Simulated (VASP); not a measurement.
Input of a VASP 6.6.1 run:

POSCAR

```
Mn
1.0
    2.4596328281      0.0000000000      0.0000000000
   -1.2298164140      2.1301045132      0.0000000000
    0.0000000000      0.0000000000      7.9579876579
Mn
4
Direct
    1.0000000000      1.0000000000      0.0000000000
    1.0000000000      0.0000000000      0.5000000000
    0.3333333333      0.6666666667      0.2500000000
    0.6666666667      0.3333333333      0.7500000000
```

File INCAR.step1:

```
SYSTEM = Mn
ALGO = Normal ; EDIFF = 1E-4
ENCUT = 520 ; GGA = PE
ISMEAR = -1 ; LASPH = .True.
LCHARG = .False. ; LREAL = .False.
LWAVE = .True. ; NBANDS = 34
NELM = 80 ; PREC = Accurate
SIGMA = 0.1
```

Contents of INCAR.step2:

```
SYSTEM = Mn
ALGO = Normal ; EDIFF = 1E-6
ENCUT = 520 ; ISIF = 2
ISMEAR = -1 ; ISTART = 1
LASPH = .True. ; LCHARG = .True.
LELF = .True. ; LMIXTAU = .True.
LREAL = .False. ; LVHAR = .True.
LWAVE = .False. ; METAGGA = R2SCAN
NBANDS = 34 ; NELM = 80
PREC = Accurate ; SIGMA = 0.1
```

The input KPOINTS:

```
k-points
0
Gamma
  19 19 6
  0 0 0
```

Potentials or basis: VASP PAW PBE potentials, release 64 (Mn_pv).

Command:

```bash
$ cat potpaw_PBE.64/Mn_pv/POTCAR > POTCAR
$ cp INCAR.step1 INCAR
$ mpirun -np 1 vasp_std > vasp.out
$ cp INCAR.step2 INCAR
$ mpirun -np 1 vasp_std > vasp.out
```

Task: Estimate the pressure.

Result: 0.3 GPa.

Task: What does it give for the band gap on the k mesh?

Result: Zero (bands 26 and 27 overlap by 2.08 eV).

Stress tensor (GPa, compression positive):
```
0.22 0.00 0.00
0.00 0.22 0.00
0.00 0.00 0.41
```

Caveat: the PAW data sets were made with another functional, which shifts forces and pressure a little; the run has no spin polarisation. Spin polarisation is off, so any magnetic state and its effect on volume and gap are missing.

Run time: the r2SCAN single point behind this (4 atoms in its input) took 11 min of wall time on one MPI rank of Intel Xeon Platinum 8375C (Ice Lake). The host was shared, so the time is rough.
